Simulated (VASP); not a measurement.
A run of VASP 6.6.1:

INCAR

```
SYSTEM = LiNbO3
PREC = Accurate
ENCUT = 520
EDIFF = 1E-6
ISMEAR = 0
SIGMA = 0.05
LREAL = .FALSE.
LASPH = .TRUE.
NELM = 80
ALGO = Normal
ISIF = 2
LWAVE = .FALSE.
LCHARG = .TRUE.
GGA = CA
LELF = .TRUE.
LVHAR = .TRUE.
NBANDS = 45
```

The input KPOINTS:

```
regular mesh
0
G
  6 6 6
  0 0 0
```

Contents of POSCAR:

```
LiNbO3
1.0
    2.7786684624      1.6042649847      4.9893772232
   -2.7786684624      1.6042649847      4.9893772232
    0.0000000000     -3.2085299695      4.9893772232
Li Nb O
2 2 6
Direct
    0.3567148015      0.3567148015      0.3567148015
    0.6432851985      0.6432851985      0.6432851985
    0.1441166009      0.1441166009      0.1441166009
    0.8558833991      0.8558833991      0.8558833991
    0.5602157306      0.9564037440      0.2200140673
    0.2200140673      0.5602157306      0.9564037440
    0.9564037440      0.2200140673      0.5602157306
    0.4397842694      0.0435962560      0.7799859327
    0.7799859327      0.4397842694      0.0435962560
    0.0435962560      0.7799859327      0.4397842694
```

Potentials or basis: VASP PAW LDA potentials, release 64 (Li_sv, Nb_sv, O).

Command:

```console
$ cat potpaw_LDA.64/Li_sv/POTCAR potpaw_LDA.64/Nb_sv/POTCAR potpaw_LDA.64/O/POTCAR > POTCAR
$ mpirun -np 1 vasp_std > vasp.out
```

Hardware: 1 thread of AMD EPYC 7R13, on a shared host.

Question: How long does it take, and how much memory?

Answer: Run time: 12 min on 1 thread of AMD EPYC 7R13, on a shared host, peak memory 0.34 GiB. Counts: scf iterations 16, k points 40.
